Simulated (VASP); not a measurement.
# ZrS2 in VASP: a series of runs, part 2 of 2

VASP 6.6.1. Earlier steps stand in the parts before.

### Step 5. Single point, PBE+D3(BJ)

File INCAR:

```
PREC = Accurate
ENCUT = 400
EDIFF = 1E-6
ISMEAR = 0
SIGMA = 0.02
LREAL = False
LASPH = True
NELM = 120
ALGO = Normal
ISIF = 2
LWAVE = False
LCHARG = True
LDIPOL = True
IDIPOL = 3
DIPOL = 0.5 0.5 0.500
GGA = PE
IVDW = 12
LELF = True
LVHAR = True
LVACPOTAV = True
NBANDS = 19
GGA_COMPAT = False
NELMDL = -8
```

File KPOINTS:

```
Automatic mesh
0
Gamma
  9 9 1
```

File POSCAR:

```
ZrS2
1.0
    3.6490000000      0.0000000000      0.0000000000
   -1.8245000000      3.1601266984      0.0000000000
    0.0000000000      0.0000000000     32.0000000000
Zr S
1 2
Direct
    0.0000000000      0.0000000000      0.5000000000
    0.3333333333      0.6666666667      0.5475625000
    0.6666666667      0.3333333333      0.4524375000
```

Potentials or basis: VASP PAW PBE potentials, release 64 (Zr_sv, S).

Run with:

```console
$ cat potpaw_PBE.64/Zr_sv/POTCAR potpaw_PBE.64/S/POTCAR > POTCAR
$ mpirun -np 1 vasp_std > vasp.out
```

OUTCAR:

```text
PREC = Accurate
   ENCUT = 400
   EDIFF = 1E-6
   ISMEAR = 0
   LREAL = False
   LASPH = True
   NELM = 120
   ISIF = 2
   GGA = PE
   IVDW = 12
   NELMDL = -8
 IVDW          = 12

 ion  position               nearest neighbor table
   1  0.000  0.000  0.500-   2 2.60   3 2.60   2 2.60   3 2.60   3 2.60   2 2.60
   2  0.333  0.667  0.548-   1 2.60   1 2.60   1 2.60
   3  0.667  0.333  0.452-   1 2.60   1 2.60   1 2.60

  LATTYP: Found a hexagonal cell.
 ALAT       =     3.6490000000
 C/A-ratio  =     8.7695258975

  Lattice vectors:

 A1 = (   3.6490000000,   0.0000000000,   0.0000000000)
 A2 = (  -1.8245000000,   3.1601266984,   0.0000000000)
 A3 = (   0.0000000000,   0.0000000000,  32.0000000000)

Analysis of symmetry for initial positions (statically):
=====================================================================
 Subroutine PRICEL returns:
 Original cell was already a primitive cell.

 Routine SETGRP: Setting up the symmetry group for a
 hexagonal supercell.

 Subroutine GETGRP returns: Found 12 space group operations
 (whereof 12 operations were pure point group operations)
 out of a pool of 24 trial point group operations.

The static configuration has the point symmetry D_3d.

Analysis of symmetry for dynamics (positions and initial velocities):
=====================================================================
 Subroutine PRICEL returns:
 Original cell was already a primitive cell.

 Routine SETGRP: Setting up the symmetry group for a
 hexagonal supercell.

 Subroutine GETGRP returns: Found 12 space group operations
 (whereof 12 operations were pure point group operations)
 out of a pool of 24 trial point group operations.

The dynamic configuration has the point symmetry D_3d.

 Subroutine INISYM returns: Found 12 space group operations
 (whereof 12 operations are pure point group operations),
 and found     1 'primitive' translations

----------------------------------------------------------------------------------------

                                     Primitive cell

  volume of cell :     369.0017

  direct lattice vectors                    reciprocal lattice vectors
     3.649000000  0.000000000  0.000000000     0.274047684  0.158221504  0.000000000
    -1.824500000  3.160126698  0.000000000     0.000000000  0.316443009  0.000000000
     0.000000000  0.000000000 32.000000000     0.000000000  0.000000000  0.031250000

  length of vectors
     3.649000000  3.649000000 32.000000000     0.316443009  0.316443009  0.031250000

  position of ions in fractional coordinates (direct lattice)
     0.000000000  0.000000000  0.500000000
     0.333333333  0.666666667  0.547562500
     0.666666667  0.333333333  0.452437500

  ion indices of the primitive-cell ions
   primitive index   ion index
                 1           1
                 2           2
                 3           3

----------------------------------------------------------------------------------------

 KPOINTS: Automatic mesh

Automatic generation of k-mesh.
 Grid dimensions read from file:
 generate k-points for:    9    9    1

 Generating k-lattice:

  Cartesian coordinates                     Fractional coordinates (reciprocal lattice)
[... 24 lines left out ...]
  0.333333  0.111111  0.000000     12.000000
  0.444444  0.111111  0.000000      6.000000
  0.222222  0.222222  0.000000      6.000000
  0.333333  0.222222  0.000000     12.000000
  0.333333  0.333333  0.000000      2.000000
   k-points           NKPTS =     12   k-points in BZ     NKDIM =     12   number of bands    NBANDS=     19
   number of dos      NEDOS =    301   number of ions     NIONS =      3
   total plane-waves  NPLWV = 120960
   dimension x,y,z NGX =    24 NGY =   24 NGZ =  210
   dimension x,y,z NGXF=    48 NGYF=   48 NGZF=  420
   ions per type =               1   2
   NGX,Y,Z   is equivalent  to a cutoff of  10.93, 10.93, 10.91 a.u.
   NGXF,Y,Z  is equivalent  to a cutoff of  21.87, 21.87, 21.82 a.u.
 SYSTEM =  unknown system
   PREC   = accura    normal or accurate (medium, high low for compatibility)
   ISTART =      0    job   : 0-new  1-cont  2-samecut
   ICHARG =      2    charge: 1-file 2-atom 10-const
   ISPIN  =      1    spin polarized calculation?
   LNONCOLLINEAR =      F non collinear calculations
   LSORBIT =      F    spin-orbit coupling
   LASPH  =      T    aspherical Exc in radial PAW
   ENCUT  =  400.0 eV  29.40 Ry    5.42 a.u.   5.95  5.95 52.18*2*pi/ulx,y,z
   NELM   =    120;   NELMIN=  2; NELMDL= -8     # of ELM steps
   EDIFF  = 0.1E-05   stopping-criterion for ELM
   LREAL  =      F    real-space projection
   EDIFFG = 0.1E-04   stopping-criterion for IOM
   NSW    =      0    number of steps for IOM
   IBRION =     -1    ionic relax: 0-MD 1-quasi-New 2-CG
   NFREE  =      0    steps in history (QN), initial steepest desc. (CG)
   ISIF   =      2    stress and relaxation
   ISYM   =      2    0-nonsym 1-usesym 2-fastsym
   POTIM  = 0.5000    time-step for ionic-motion
   TEBEG  =    0.0;   TEEND  =   0.0 temperature during run
   PSTRESS=    0.0 pullay stress
   NELECT =      24.0000    total number of electrons
   NUPDOWN=      -1.0000    fix difference up-down
   EMIN   =  10.00;   EMAX   =-10.00  energy-range for DOS
   EFERMI =   0.00;   METHOD = LEGACY
   ISMEAR =     0;   SIGMA  =   0.02  broadening in eV -4-tet -1-fermi 0-gaus
   EFERMI_NEDOS =   21; number of points for ismear=-14 and -15
   IALGO  =     38    algorithm
   IMIX   =      4    mixing-type and parameters
     AMIX     =   0.40;   BMIX     =  1.00
     AMIX_MAG =   1.60;   BMIX_MAG =  1.00
  volume/ion in A,a.u.               =     123.00       830.05
  Fermi-wavevector in a.u.,A,eV,Ry     =   0.658369  1.244136  5.897435  0.433449
  Thomas-Fermi vector in A             =   1.730169
   LORBIT       =      0    0 simple, 1 ext, 2 COOP (PROOUT), +10 PAW based schemes
   GGA     = PE    functional components
   LHFCALC =     F    Hartree Fock is set to
   AEXX    =    0.0000 exact exchange contribution
   IVDW    =    12    specifies the selected vdW correction
   LEPSILON=     F    determine dielectric tensor
   LRPA    =     F    only Hartree local field effects (RPA)
 non-spin polarized calculation
 Gauss-broadening in eV      SIGMA  =   0.02
  energy-cutoff  :      400.00
  volume of cell :      369.00
 maximum number of plane-waves:      6768
 NGX is ok and might be reduce to    24
   NGX = 11   NGY = 11   NGZ =105

 dipolmoment           0.000000      0.000000      0.000000 electrons x Angstroem

 number of electron      24.0000009 magnetization

 dipolmoment           0.000000      0.000000     -0.000000 electrons x Angstroem

 Free energy of the ion-electron system (eV)
  ---------------------------------------------------
  ext. energy  EPLUGINS =         0.00000000
  ---------------------------------------------------
  free energy    TOTEN  =       -21.39151552 eV

  energy without entropy =      -21.39151552  energy(sigma->0) =      -21.39151552

 E-fermi :  -4.1544     XC(G=0):  -2.1069

 val. band max:       -4.3305453800   @ k =   0.0000   0.0000   0.0000
 cond. band min:      -3.3986836859   @ k =   0.4444  -0.0000   0.0000
 fundamental gap:      0.9318616941
 Fermi energy:        -4.1543629604

 k-point     1 :       0.0000    0.0000    0.0000
  band No.  band energies     occupation
      1     -53.3579      2.00000
      2     -31.3897      2.00000
      3     -31.2474      2.00000
      4     -31.2474      2.00000
      5     -16.6938      2.00000
      6     -15.6907      2.00000
[... 241 lines left out ...]
      6     -15.5699      2.00000
[... 11 lines left out ...]
     18       3.9498      0.00000
     19       4.5797      0.00000

------------------------ aborting loop because EDIFF is reached ----------------------------------------

 Edisp (eV)   -0.72689

 E8    (eV) :    -0.3299

  FORCE on cell =-STRESS in cart. coord.  units (eV):
  Direction    XX          YY          ZZ          XY          YZ          ZX
  --------------------------------------------------------------------------------------
  -------------------------------------------------------------------------------------
  Total      -1.15745    -1.15745    -2.15057     0.00000     0.00000    -0.00000
  in kB      -5.02554    -5.02554    -9.33760     0.00000     0.00000    -0.00000
  external pressure =       -6.46 kB  Pullay stress =        0.00 kB

 VOLUME and BASIS-vectors are now :
 -----------------------------------------------------------------------------
  energy-cutoff  :      400.00
  volume of cell :      369.00
      direct lattice vectors                 reciprocal lattice vectors
     3.649000000  0.000000000  0.000000000     0.274047684  0.158221504  0.000000000
    -1.824500000  3.160126698  0.000000000     0.000000000  0.316443009  0.000000000
     0.000000000  0.000000000 32.000000000     0.000000000  0.000000000  0.031250000

 POSITION                                       TOTAL-FORCE (eV/Angst)
 -----------------------------------------------------------------------------------
      0.00000      0.00000     16.00000        -0.000000      0.000000      0.000000
     -0.00000      2.10675     17.52200         0.000000      0.000000     -0.692081
      1.82450      1.05338     14.47800         0.000000      0.000000      0.692081
 -----------------------------------------------------------------------------------
    total drift:                               -0.000000      0.000000     -0.000000

  FREE ENERGIE OF THE ION-ELECTRON SYSTEM (eV)
  ---------------------------------------------------
  free  energy   TOTEN  =       -22.1184053770 eV

  energy  without entropy=      -22.1184053770  energy(sigma->0) =      -22.11840538

 vacuum level on the upper side and lower side of the slab         2.024         2.024
```

OSZICAR:

```text
N       E                     dE             d eps       ncg     rms          rms(c)
DAV:   1     0.136709756708E+03    0.13671E+03   -0.92632E+03   608   0.746E+02
DAV:   2    -0.494575867991E+01   -0.14166E+03   -0.13660E+03   643   0.187E+02
DAV:   3    -0.231867587383E+02   -0.18241E+02   -0.18195E+02   783   0.582E+01
[... 18 lines left out ...]
DAV:  22    -0.213915065303E+02   -0.13506E-04   -0.35864E-07   463   0.168E-03    0.406E-04
DAV:  23    -0.213915120684E+02   -0.55380E-05   -0.15024E-07   453   0.114E-03    0.267E-04
DAV:  24    -0.213915139722E+02   -0.19039E-05   -0.35891E-08   439   0.551E-04    0.252E-04
DAV:  25    -0.213915151405E+02   -0.11683E-05   -0.25918E-08   426   0.431E-04    0.201E-04
DAV:  26    -0.213915155177E+02   -0.37721E-06   -0.40438E-09   394   0.210E-04
   1 F= -.22118405E+02 E0= -.22118405E+02  d E =-.553901E-37
```

stdout:

```text
POSCAR found type information on POSCAR ZrS
 POSCAR found :  2 types and       3 ions
 scaLAPACK will be used
 LDA part: xc-table for (Slater+PW92), standard interpolation
 POSCAR, INCAR and KPOINTS ok, starting setup
 FFT: planning ... GRIDC
 FFT: planning ... GRID_SOFT
 FFT: planning ... GRID
 WAVECAR not read
 entering main loop
 -----------------------------------------------------------------------------
|                                                                             |
|           W    W    AA    RRRRR   N    N  II  N    N   GGGG   !!!           |
|           W    W   A  A   R    R  NN   N  II  NN   N  G    G  !!!           |
|           W    W  A    A  R    R  N N  N  II  N N  N  G       !!!           |
|           W WW W  AAAAAA  RRRRR   N  N N  II  N  N N  G  GGG   !            |
|           WW  WW  A    A  R   R   N   NN  II  N   NN  G    G                |
|           W    W  A    A  R    R  N    N  II  N    N   GGGG   !!!           |
|                                                                             |
|     Did not find any points to average over, which means that no vacuum     |
|     field-free region was found. Please increase the size of  your cell     |
|     in the dimension of the dipole correction to obtain accurate            |
|     workfunction values.                                                    |
|                                                                             |
 -----------------------------------------------------------------------------
```

Wall time 2.7 min (1 thread of Intel Xeon Platinum 8488C (Sapphire Rapids), shared host); peak memory 0.35 GiB.

Results:

- Free energy: -22.1184 eV
- Largest force: 0.692 eV/Å
- Band gap on the k mesh: 0.93 eV (least direct gap 1.65 eV)
- Dispersion energy per atom: -0.242 eV

Forces in eV/Å, atoms in the order of the input:
```
Zr   0.000  0.000  0.000
S    0.000  0.000 -0.692
S    0.000  0.000  0.692
```

### Step 6. Overview

```tsv
cell	gap on the mesh (eV)	largest force (eV/Å)
as given, atomic positions A	0.84	1.02
as given, atomic positions B	1.32	0.75
as given, atomic positions C	1.13	0.01
as given, atomic positions D	0.93	0.69
```

Alike in all rows: task single point; level PBE+D3(BJ); potentials or basis VASP PAW PBE potentials, release 64 (Zr_sv, S); no spin polarisation; k mesh 9 × 9 × 1; cutoff (eV) 400; smearing gaussian 0.02 eV.

Total energies depend on the potentials used, so only differences within one code and one set of settings carry meaning.
